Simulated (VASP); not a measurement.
The system is SiC.

```
Si C
1.0
     3.07536    0.00000    0.00000
    -1.53768    2.66334    0.00000
     0.00000    0.00000    5.04811
Si C
2 2
Direct
  0.33333 0.66667 0.99959
  0.66667 0.33333 0.49959
  0.33333 0.66667 0.37541
  0.66667 0.33333 0.87541
```

Program: VASP 6.6.1. Alike in all runs: task single point; potentials or basis VASP PAW PBE potentials, release 64 (Si, C); no spin polarisation; cell as given; smearing gaussian 0.01 eV. Hardware: 1 thread of Intel(R) Xeon(R) Platinum 8559C (Emerald Rapids), with other jobs on the host.

Question: Order these runs on this cell by their wall time, lowest first.
A. level HSE06; k mesh 6 × 6 × 2; cutoff (eV) 520; grid for exact exchange (PRECFOCK) Normal; screening parameter 0.2079 1/Å
B. level PBE; k mesh 6 × 6 × 4; cutoff (eV) 600
C. level r2SCAN; k mesh 6 × 6 × 2; cutoff (eV) 660

Answer: B (13 s), C (32 s), A (350 s).

Caveats: some runs use coarse meshes.
